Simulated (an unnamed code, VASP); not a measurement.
**Two plane-wave programs on Sr**

```
CELL_PARAMETERS angstrom
6.72887 0.00000 0.00000
-3.36444 5.82737 0.00000
0.00000 0.00000 4.01389
ATOMIC_POSITIONS crystal
Sr 0.00000 0.00000 0.00000
Sr 0.33333 0.66667 0.50000
Sr 0.66667 0.33333 0.50000
```

Alike in both runs: functional PBEsol; k mesh 6 × 6 × 8; occupations fermi-dirac, width 0.1 eV; no spin polarisation.

The unnamed code relaxed the structure, and its values are those at the end. VASP's run is a single point on that final structure, the one shown.

|  | VASP | unnamed code |
| --- | --- | --- |
| version | VASP 6.6.1 | unnamed code |
| potentials or method | VASP PAW PBE potentials, release 64 (Sr_sv) | plane waves (420 eV) with PAW, scalar-relativistic |
| plane-wave cutoff (eV) | 520 | 420 |
| valence electrons in the cell | 30 | 30 |

```tsv
	VASP	unnamed code	unnamed code less VASP
pressure (GPa)	0.0	0.0	-0.01
```

VASP's potentials were made for PBE, not for PBEsol, and the unnamed code warns of the same on its side.
